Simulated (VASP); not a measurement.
A run of VASP 6.6.1:

INCAR

```
SYSTEM = MnS
PREC     = Accurate       ! precision mode
ENCUT    = 520            ! plane-wave cutoff, eV
EDIFF    = 1E-6           ! SCF threshold, eV
ISMEAR   = -1             ! smearing method
SIGMA    = 0.05           ! smearing width, eV
LREAL    = .FALSE.        ! projectors in reciprocal space
LASPH    = .TRUE.         ! aspherical terms in the spheres
NELM     = 150            ! most SCF steps
ALGO     = Normal         ! electronic algorithm
ISIF     = 2              ! what is computed and relaxed
LWAVE    = .FALSE.        ! write WAVECAR
LCHARG   = .FALSE.        ! write CHGCAR
ISPIN    = 2              ! spin polarisation
MAGMOM   = 4 0            ! initial moments
LORBIT   = 11             ! projections on sites
LMAXMIX  = 4              ! l up to which the mixer works
GGA      = RE             ! functional
IVDW     = 12             ! dispersion correction
NBANDS   = 20             ! bands
```

KPOINTS

```
regular mesh
0
G
  7 7 7
  0 0 0
```

File POSCAR:

```
MnS
1.0
    0.0000000000      2.5108625714      2.5108625714
    2.5108625714      0.0000000000      2.5108625714
    2.5108625714      2.5108625714      0.0000000000
Mn S
1 1
Direct
    0.0000000000      0.0000000000      0.0000000000
    0.5000000000      0.5000000000      0.5000000000
```

Potentials or basis: VASP PAW PBE potentials, release 64 (Mn_pv, S).

The run is started by

```console
$ cat potpaw_PBE.64/Mn_pv/POTCAR potpaw_PBE.64/S/POTCAR > POTCAR
$ mpirun -np 1 vasp_std > vasp.out
```

Hardware: 1 thread of Intel Xeon 8481C, on a shared host.

**Question.** How long does it take, and how much memory?

**Answer.** It took 19 s on 1 thread of Intel Xeon 8481C (shared host), peak memory 0.19 GiB. Counts: scf iterations 16, k points 20.
